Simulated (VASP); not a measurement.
Here is a VASP 6.6.1 calculation.

The input INCAR:

```
SYSTEM = Ti3N5
PREC = Accurate
ENCUT = 520
EDIFF = 1E-6
ISMEAR = 0
SIGMA = 0.1
LREAL = .False.
LASPH = .True.
NELM = 150
ALGO = Normal
ISIF = 2
LWAVE = .False.
LCHARG = .False.
ISPIN = 2
MAGMOM = 0 0 0 0 3 0 0 0
LORBIT = 11
LMAXMIX = 4
LDIPOL = .True.
IDIPOL = 3
DIPOL = 0.5 0.5 0.343
GGA = PE
NBANDS = 44
```

KPOINTS

```
Automatic mesh
0
Gamma
  9 9 1
  0 0 0
```

Contents of POSCAR:

```
Ti3N5
1.0
    3.0028555063      0.0000000000      0.0000000000
   -1.5014277532      2.6005491524      0.0000000000
    0.0000000000      0.0000000000     24.1233847547
N Ti
5 3
Direct
    0.3333333333      0.6666666667      0.1658142106
    0.0000000000      0.0000000000      0.2674509120
    0.6666666667      0.3333333333      0.3654788005
    0.3333333333      0.6666666667      0.4611038156
    1.1111111111     -0.1111111111      0.5170661116
    0.6666666667      0.3333333333      0.2166325614
    0.3333333333      0.6666666667      0.3190139885
    0.0000000000      0.0000000000      0.4290633808
```

Potentials or basis: VASP PAW PBE potentials, release 64 (N, Ti_sv).

Launch:

```sh
$ cat potpaw_PBE.64/N/POTCAR potpaw_PBE.64/Ti_sv/POTCAR > POTCAR
$ mpirun -np 1 vasp_std > vasp.out
```

Task: Estimate the largest force.

Result: 5.735 eV/Å.

Task: Estimate the band gap on the k mesh.

Result: Zero (filled and empty bands overlap).

Task: Estimate the net moment.

Result: 1.03 μB per cell.

Task: What does it give for the site moments?

Result: N -0.01, -0.00, +0.00, +0.01, +0.74; Ti +0.00, -0.01 (each value once) μB.

Forces on the atoms (eV/Å):
```
N    0.005 -0.003  4.389
N    0.008 -0.005  1.301
N   -0.117  0.067  0.657
N   -1.876  1.083  3.482
N    1.944 -1.122 -3.283
Ti  -0.003  0.002 -5.735
Ti  -0.015  0.009 -0.174
Ti   0.053 -0.030 -0.638
```

Cost: the PBE single point behind this (8 atoms in its input) needed 30 min (wall time) on one MPI rank of Intel Xeon 8259CL. The host was shared with other jobs, which can slow a run.
